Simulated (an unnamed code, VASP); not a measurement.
# One calculation of ZnO, two programs

File INCAR:

```
SYSTEM = ZnO
ALGO = Normal ; EDIFF = 1E-6
ENCUT = 520 ; GGA = PE
ISIF = 2 ; ISMEAR = 0
LASPH = .TRUE. ; LCHARG = .FALSE.
LREAL = .FALSE. ; LWAVE = .FALSE.
NBANDS = 46 ; NELM = 60
PREC = Accurate ; SIGMA = 0.02
```

The input KPOINTS:

```
k-points
0
G
  2 2 4
  0 0 0
```

Contents of POSCAR:

```
ZnO
1.0
    5.5539546584     -0.0503760360      0.0235822991
   -0.0503760360      5.5467280848      0.0265082227
    0.0139281413      0.0156562458      3.2233220933
Zn O
4 4
Direct
    0.1733351307      0.1899589949      0.5041649851
    0.8086977962      0.8148778227      0.5152137959
    0.7029577823      0.3202943207     -0.0051786393
    0.3209361304      0.6690044796      0.0256401343
    0.8133852284      0.1758602060      0.4796137894
    0.2091628896      0.8178268878      0.4975737415
    0.6754096999      0.6901926661     -0.0273025093
    0.3115893208      0.2971266851     -0.0065755443
```

Input for the unnamed code:

```yaml
crystal:
  lattice:
    - [5.5539546584, -0.050376036, 0.0235822991]
    - [-0.050376036, 5.5467280848, 0.0265082227]
    - [0.0139281413, 0.0156562458, 3.2233220933]
  atoms:
    - { symbol: Zn, position: [0.1733351307, 0.1899589949, 0.5041649851] }
    - { symbol: Zn, position: [0.8086977962, 0.8148778227, 0.5152137959] }
    - { symbol: Zn, position: [0.7029577823, 0.3202943207, -0.0051786393] }
    - { symbol: Zn, position: [0.3209361304, 0.6690044796, 0.0256401343] }
    - { symbol: O, position: [0.8133852284, 0.175860206, 0.4796137894] }
    - { symbol: O, position: [0.2091628896, 0.8178268878, 0.4975737415] }
    - { symbol: O, position: [0.6754096999, 0.6901926661, -0.0273025093] }
    - { symbol: O, position: [0.3115893208, 0.2971266851, -0.0065755443] }
basis:
  ecutwfc: 420
kpoints:
  mp_grid: { grid: [2, 2, 4] }
hamiltonian:
  xc: pbe
scf:
  occupations: { method: gaussian, width: 0.02 }
output:
  forces: true
  stress: true
  eigenvalues: true
```

Change from the starting cell: kmesh displaced: [2, 2, 4] Gamma-centred.

Alike in both runs: task single point; functional PBE; k mesh 2 × 2 × 4; occupations gaussian, width 0.02 eV; no spin polarisation.

|  | VASP | unnamed code |
| --- | --- | --- |
| version | VASP 6.6.1 | unnamed code |
| potentials or method | VASP PAW PBE potentials, release 64 (Zn, O), cutoff 520 eV | scalar-relativistic, plane waves, PAW |
| valence electrons in the cell | 72 | 72 |

```csv
,VASP,unnamed code,unnamed code less VASP
gap on the k mesh at the Fermi level (eV),0.69,0.70,+0.011
least direct gap on the mesh (eV),0.69,0.70,+0.011
pressure (GPa),8.1,7.0,-1.06
"traceless stress, the component that is largest in VASP (GPa)",8.36,7.81,-0.548
rms of the force components (eV/Å),1.020,0.981,-0.0390
```

Atom by atom the forces differ by 0.042 eV/Å (rms over components).

The k mesh is coarse, so the values compare programs but aren't converged.

Time and hardware:

- unnamed code: 4.5 s of wall time on 2 threads of an Intel Xeon at 2.7 GHz, started by `dft run input.yaml --threads 2 --pin off --max-ram 5120MiB --backend cpu --events-out ev --progress --plain --runs-dir out`.

Each run was timed once on a host shared with other jobs, which can slow it. A run may also have computed things that aren't shown. The unnamed code was a development build. These times show the scale of the cost.
